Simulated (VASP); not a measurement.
Write the native input for VASP 6.6.1 that does the following.

```
Task                   : single point
Functional             : LDA
Potentials or basis    : VASP PAW LDA potentials, release 64 (Ca_sv, I)
Cutoff                 : 500 eV
k mesh                 : 8 × 8 × 6
Occupations            : methfessel-paxton, width 0.05 eV
Spin                   : no spin polarisation
Dipole correction      : no
Further INCAR settings : ALGO = Normal; EDIFF = 1e-06; NBANDS = 16
```

The structure of CaI lies in POSCAR:

```
CaI
1.0
    4.0717478860      0.0000000000      0.0000000000
   -2.0358739430      3.5262376325      0.0000000000
    0.0000000000      0.0000000000      4.4933830638
Ca I
1 1
Direct
    0.0000000000      0.0000000000      0.5000000000
    0.6666666667      0.3333333333      0.0000000000
```

The input as run:

INCAR

```
SYSTEM = CaI
PREC     = Accurate       ! precision mode
ENCUT    = 500            ! plane-wave cutoff, eV
EDIFF    = 1E-6           ! SCF threshold, eV
ISMEAR   = 1              ! smearing method
SIGMA    = 0.05           ! smearing width, eV
LREAL    = .FALSE.        ! projectors in reciprocal space
LASPH    = .TRUE.         ! aspherical terms in the spheres
NELM     = 120            ! most SCF steps
ALGO     = Normal         ! electronic algorithm
ISIF     = 2              ! what is computed and relaxed
LWAVE    = .FALSE.        ! write WAVECAR
LCHARG   = .FALSE.        ! write CHGCAR
NBANDS   = 16             ! bands
GGA_COMPAT= .FALSE.
```

KPOINTS

```
regular mesh
0
G
  8 8 6
  0 0 0
```

Potentials or basis: VASP PAW LDA potentials, release 64 (Ca_sv, I).

Command:

```bash
$ cat potpaw_LDA.64/Ca_sv/POTCAR potpaw_LDA.64/I/POTCAR > POTCAR
$ mpirun -np 1 vasp_std > vasp.out
```

It gave:

The pressure is -2.0 GPa. The band gap on the k mesh is zero (an odd number of electrons rules out a gap without spin polarisation).

Caveat: spin-orbit coupling is left out, which moves the levels of the heavy elements; an odd number of electrons without spin polarisation forces a metal; a magnetic or distorted state may lie lower.

It took 29 s on 1 thread of Intel Xeon 8481C, with other jobs on the host, peak memory 0.18 GiB.
